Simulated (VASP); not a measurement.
Runs of VASP 6.6.1 on Al. The structure is that of space group P6_3/mmc (No. 194), or close to it. The cells are those of the table. This isn't the form of Al at room conditions, which is fcc.

```csv
cell,gap on the mesh (eV),pressure (GPa)
"a = 2.893, b = 2.893, c = 10.838 Å, angles 90.0, 90.0, 120.0°, 4 atoms",none,-10.1
"a = 3.011, b = 3.011, c = 10.439 Å, angles 90.0, 90.0, 120.0°, 4 atoms",none,(a)
"a = 2.933, b = 2.933, c = 10.838 Å, angles 90.0, 90.0, 120.0°, 4 atoms",none,-11.0
"a = 2.972, b = 2.972, c = 10.439 Å, angles 90.0, 90.0, 120.0°, 4 atoms",none,(b)
"a = 2.933, b = 2.933, c = 10.439 Å, angles 90.0, 90.0, 120.0°, 4 atoms",none,-10.4
"a = 2.814, b = 2.814, c = 11.237 Å, angles 90.0, 90.0, 120.0°, 4 atoms",none,-8.1
"a = 2.854, b = 2.854, c = 11.237 Å, angles 90.0, 90.0, 120.0°, 4 atoms",none,-9.4
"a = 2.972, b = 2.972, c = 10.040 Å, angles 90.0, 90.0, 120.0°, 4 atoms",none,-10.4
"a = 3.011, b = 3.011, c = 10.040 Å, angles 90.0, 90.0, 120.0°, 4 atoms",none,-11.1
"a = 2.893, b = 2.893, c = 11.237 Å, angles 90.0, 90.0, 120.0°, 4 atoms",none,-10.4
```

Alike in all rows: task single point; level PBE+D3(BJ); potentials or basis VASP PAW PBE potentials, release 64 (Al); no spin polarisation; k mesh 18 × 18 × 4; cutoff (eV) 520; smearing gaussian 0.15 eV.

Task: Estimate the missing entries.

Result: (a) -11.8; (b) -11.2.

Caveats: the cell stands under tension (at least some runs); the stress differs along the axes, from -13 to -6 GPa (at least some runs); the stress differs along the axes, from -13 to -8 GPa (at least some runs).

A gap of «none» marks levels without a gap at the run's occupations.

Time and hardware: 10 timed runs behind this (PBE+D3(BJ) single point; inputs of 4 atoms) took 74 s to 2.5 min of wall time each (median 1.8 min), on one MPI rank of Intel Xeon Platinum 8259CL (Skylake/Cascade Lake). Launch command: `mpirun -np 1 vasp_std > vasp.out`. The hosts were shared with other jobs.
